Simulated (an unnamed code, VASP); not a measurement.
**Two plane-wave programs on MnO2**

File INCAR:

```
ALGO = Normal
EDIFF = 1E-6
ENCUT = 700
GGA_COMPAT = False
ISIF = 2
ISMEAR = -1
ISPIN = 2
LASPH = True
LCHARG = False
LMAXMIX = 4
LORBIT = 11
LREAL = False
LWAVE = False
MAGMOM = 4 0 0
NBANDS = 24
NELM = 200
PREC = Accurate
SIGMA = 0.05
```

The input KPOINTS:

```
k-points
0
Gamma
  11 11 11
```

The input POSCAR:

```
MnO2
1.0
    1.4188477395      0.8191721243      4.5531659587
   -1.4188477395      0.8191721243      4.5531659587
    0.0000000000     -1.6383442487      4.5531659587
Mn O
1 2
Direct
    0.0000000000      0.0000000000      0.0000000000
    0.7356355100      0.7356355100      0.7356355100
    0.2643644900      0.2643644900      0.2643644900
```

The input input.yaml:

```yaml
crystal:
  lattice:
    - [1.4188477395, 0.8191721243, 4.5531659587]
    - [-1.4188477395, 0.8191721243, 4.5531659587]
    - [0.0, -1.6383442487, 4.5531659587]
  atoms:
    - { symbol: Mn, position: [0.0, 0.0, 0.0], spin: 4.0 }
    - { symbol: O, position: [0.73563551, 0.73563551, 0.73563551] }
    - { symbol: O, position: [0.26436449, 0.26436449, 0.26436449] }
hamiltonian:
  xc: lda
  pseudopotentials: { kind: paw }
magnetization:
  spin_polarized: true
kpoints:
  mp_grid: { grid: [11, 11, 11] }
scf:
  occupations: { method: fermi_dirac, width: 0.05 }
output:
  forces: true
  stress: true
  eigenvalues: true
  write_density: true
  write_potential: true
  elf: true
  volumetric_format: npy
```

Alike in both runs: task single point; functional LDA; k mesh 11 × 11 × 11; occupations fermi-dirac, width 0.05 eV; collinear spin.

|  | VASP | unnamed code |
| --- | --- | --- |
| version | VASP 6.6.1 | unnamed code |
| potentials or method | VASP PAW LDA potentials, release 64 (Mn_sv, O) | unnamed-code PAW |
| plane-wave cutoff (eV) | 700 | 420 |
| valence electrons in the cell | 27 | 27 |

VASP gave:

- gap on the k mesh at the Fermi level (eV): 0.29
- least direct gap on the mesh (eV): 0.33
- pressure (GPa): -4.8
- traceless stress, the component that is largest in VASP (GPa): 1.06
- rms of the force components (eV/Å): 0.113
- net moment per atom (μB): 1.00
- size of the moment on the site where the two differ most (μB): 2.66

Problem. Which values does the unnamed code return?

Solution. gap on the k mesh at the Fermi level (eV): 0.40; least direct gap on the mesh (eV): 0.45; pressure (GPa): -4.8; traceless stress, the component that is largest in VASP (GPa): 1.28; rms of the force components (eV/Å): 0.125; net moment per atom (μB): 1.00; size of the moment on the site where the two differ most (μB): 2.45.

LDA's correlation is that of Perdew and Zunger in VASP and of Perdew and Wang (1992) in the unnamed code. Site moments also hang on the region over which each program counts them. Atom by atom the forces differ by 0.012 eV/Å (rms over components).

Noted on the unnamed code's run: Pulay correction over one GPa; odd divisions of the mesh miss points on the zone boundary, where band edges often lie, so the gap on the mesh can be too wide.

Time and hardware:

|  | VASP | unnamed code |
| --- | --- | --- |
| wall time | not given | 9.7 s |
| run on | 1 core | 2 threads |
| processor | Intel Xeon Platinum 8488C (Sapphire Rapids) | Intel Xeon Platinum 8259CL (Skylake/Cascade Lake) |
| launch command | `mpirun -np 1 vasp_std > vasp.out` | `dft run input.yaml --threads 2 --pin off --max-ram 5632MiB --backend cpu --events-out ev --progress --plain --runs-dir out` |

Each time is that of a single run on a host shared with other jobs, which can slow it. A time includes anything else that the run computed. The unnamed code was a development build.
